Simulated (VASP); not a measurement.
# PbS (P-6m2) in VASP: a series of runs, part 2 of 2

VASP 6.6.1. Earlier steps stand in the parts before.

### Step 3. Vibrations by perturbation theory, PBEsol

Input file INCAR:

```
ALGO = Normal ; EDIFF = 1E-8
ENCUT = 520 ; GGA = PS
IBRION = 8 ; ISIF = 2
ISMEAR = -1 ; LASPH = True
LCHARG = False ; LREAL = False
LWAVE = False ; NELM = 80
NSW = 1 ; PREC = Accurate
SIGMA = 0.05
```

Input file KPOINTS:

```
k-points
0
Gamma
  6 6 5
```

Input file POSCAR:

```
PbS
1.0
    4.0896976867      0.0000000000      0.0000000000
   -2.0448488433      3.5417820905      0.0000000000
    0.0000000000      0.0000000000      3.7881670000
Pb S
1 1
Direct
    0.0000000000      0.0000000000      0.0000000000
    0.6666666667      0.3333333333      0.5000000000
```

Potentials or basis: VASP PAW PBE potentials, release 64 (Pb_d, S).

On the command line:

```
cat potpaw_PBE.64/Pb_d/POTCAR potpaw_PBE.64/S/POTCAR > POTCAR
mpirun -np 1 vasp_std > vasp.out
```

OUTCAR:

```text
EDIFF = 1E-8
   ENCUT = 520
   GGA = PS
   IBRION = 8
   ISIF = 2
   ISMEAR = -1
   LASPH = True
   LREAL = False
   NELM = 80
   NSW = 1
   PREC = Accurate

 ion  position               nearest neighbor table
   1  0.000  0.000  0.000-   2 3.03   2 3.03   2 3.03   2 3.03   2 3.03   2 3.03
   2  0.667  0.333  0.500-   1 3.03   1 3.03   1 3.03   1 3.03   1 3.03   1 3.03

  LATTYP: Found a hexagonal cell.
 ALAT       =     4.0896976867
 C/A-ratio  =     0.9262706660

  Lattice vectors:

 A1 = (   4.0896976867,   0.0000000000,   0.0000000000)
 A2 = (  -2.0448488433,   3.5417820905,   0.0000000000)
 A3 = (   0.0000000000,   0.0000000000,   3.7881670000)

Analysis of symmetry for initial positions (statically):
=====================================================================
 Subroutine PRICEL returns:
 Original cell was already a primitive cell.

[... 590 lines left out ...]

 INTERNAL STRAIN TENSOR  FOR ION    2  DIRECTION 3   (eV/Angst):
 -----------------------------------------------------------------------------
     0.03670  0.00000 -0.00000
     0.00000  0.03670  0.00000
    -0.00000 -0.00000 -0.06412

 INTERNAL STRAIN TENSOR FOR ION    2 for displacements in x,y,z  (eV/Angst):
          X           Y           Z          XY          YZ          ZX
  --------------------------------------------------------------------------------
  x     0.00000    -0.00000     0.00000     0.24243     0.00000     0.00000
  y     0.24243    -0.24243     0.00000    -0.00000     0.00000     0.00000
  z     0.00000     0.00000     0.00000     0.00000    -0.00000    -0.00000

 SECOND DERIVATIVES (NOT SYMMETRIZED)
 ------------------------------------
               1X          1Y          1Z          2X          2Y          2Z
  1X    -1.617528   -0.000000    0.000000    1.617528    0.000000    0.000000
  1Y    -0.000000   -1.617528    0.000000    0.000000    1.617528    0.000000
  1Z     0.000000    0.000000    1.136221    0.000000    0.000000   -1.136221
  2X     1.639393    0.000000    0.000000   -1.639393   -0.000000    0.000000
  2Y     0.000000    1.639393    0.000000   -0.000000   -1.639393    0.000000
  2Z     0.000000    0.000000   -1.127438    0.000000    0.000000    1.127438

 Eigenvectors and eigenvalues of the dynamical matrix
 ----------------------------------------------------

   1 f  =    3.795143 THz    23.845584 2PiTHz  126.592330 cm-1    15.695441 meV
             X         Y         Z           dx          dy          dz
      0.000000  0.000000  0.000000     0.205749    0.300231    0.000000
      2.044849  1.180594  1.894084    -0.526525   -0.768310    0.000000
[... 21 lines left out ...]
   6 f/i=    3.151717 THz    19.802822 2PiTHz  105.129964 cm-1    13.034448 meV
             X         Y         Z           dx          dy          dz
      0.000000  0.000000  0.000000    -0.000000   -0.000000   -0.367318
      2.044849  1.180594  1.894084     0.000000   -0.000000    0.930095

--------------------------------------------------------------------------------------------------------

 ELASTIC MODULI CONTR FROM IONIC RELAXATION (kBar)
 Direction    XX          YY          ZZ          XY          YZ          ZX
 --------------------------------------------------------------------------------
 XX          -1.3012      1.3012     -0.0000     -0.0000      0.0000      0.0000
 YY           1.3012     -1.3012     -0.0000     -0.0000      0.0000      0.0000
 ZZ          -0.0000     -0.0000     -0.0000     -0.0000      0.0000      0.0000
 XY          -0.0000     -0.0000     -0.0000     -1.3012      0.0000      0.0000
 YZ           0.0000      0.0000      0.0000      0.0000      0.0000      0.0000
 ZX           0.0000      0.0000      0.0000      0.0000      0.0000      0.0000
 --------------------------------------------------------------------------------
```

Wall time 7.4 min (1 thread of Intel Xeon 8259CL, shared host); peak memory 0.28 GiB.

Results:

```
Highest phonon frequency at Γ, LO-TO splitting left out : 127 cm⁻¹
Most unstable mode                                      : 105i cm⁻¹
```

Phonon frequencies in cm⁻¹ (negative: imaginary):
```tsv
q point	frequencies
(0.000, 0.000, 0.000)	-105 0 0 0 127 127
```

Caveat: the cell stands under pressure or tension, which shifts response properties; some modes are imaginary; the PAW data sets were made with another functional, which shifts forces and pressure a little; spin-orbit coupling is left out, which moves the levels of the heavy elements.

### Step 4. Elastic constants, PBEsol

Input file INCAR:

```
SYSTEM = PbS
PREC     = Accurate       ! precision mode
ENCUT    = 600            ! plane-wave cutoff, eV
EDIFF    = 1E-8           ! SCF threshold, eV
ISMEAR   = -1             ! smearing method
SIGMA    = 0.05           ! smearing width, eV
LREAL    = .FALSE.        ! projectors in reciprocal space
LASPH    = .TRUE.         ! aspherical terms in the spheres
NELM     = 100            ! most SCF steps
ALGO     = Normal         ! electronic algorithm
ISIF     = 3              ! what is computed and relaxed
LWAVE    = .FALSE.        ! write WAVECAR
LCHARG   = .FALSE.        ! write CHGCAR
GGA      = PS             ! functional
IBRION   = 6              ! ionic algorithm
NFREE    = 2            
POTIM    = 0.015          ! step
NSW      = 1              ! ionic steps
```

Input file KPOINTS:

```
regular mesh
0
G
  6 6 5
  0 0 0
```

POSCAR is that of step 3.

On the command line:

```
cat potpaw_PBE.64/Pb_d/POTCAR potpaw_PBE.64/S/POTCAR > POTCAR
mpirun -np 1 vasp_std > vasp.out
```

It took 15 min on 1 thread of Intel Xeon 8259CL, shared host; peak memory 0.29 GiB.

It converged, with:

- Voigt bulk modulus: 43 GPa
- Highest phonon frequency at Γ, LO-TO splitting left out: 127 cm⁻¹
- Most unstable mode: 105i cm⁻¹

Phonon frequencies in cm⁻¹ (negative: imaginary):
```tsv
q point	frequencies
(0.000, 0.000, 0.000)	-105 0 0 0 127 127
```

Elastic tensor in Voigt notation (GPa, in the Cartesian axes of the cell as first typed):
```
 48  35  25   0   0   0
 35  48  25   0   0   0
 25  25 118   0   0   0
  0   0   0  16   0   0
  0   0   0   0  16   0
  0   0   0   0   0   7
```

Clamped-ion elastic tensor (GPa):
```
 48  35  25   0   0   0
 35  48  25   0   0   0
 25  25 118   0   0   0
  0   0   0  16   0   0
  0   0   0   0  16   0
  0   0   0   0   0   7
```

On the elastic constants: the cell is under a tension of 2.9 GPa (a pressure of −2.9 GPa), the mean of the first three numbers on OUTCAR's first "in kB" line. VASP's IBRION = 6 tables leave the pressure out of the nine constants of the upper-left block (C11, C12, …, C33). This is a convention, and it matters only for a stressed cell: the moduli and the test of stability need the slopes of stress against strain, which include it. So 2.9 GPa was taken from those nine, and the others, such as C44, are unchanged. That makes C11 48 GPa in place of 51, and the Voigt bulk modulus 43 GPa in place of 46.

Caveat: the cell is under stress, which shifts elastic constants; some modes are imaginary; the PAW data sets were made with another functional, which shifts forces and pressure a little; spin-orbit coupling is left out, which moves the levels of the heavy elements.
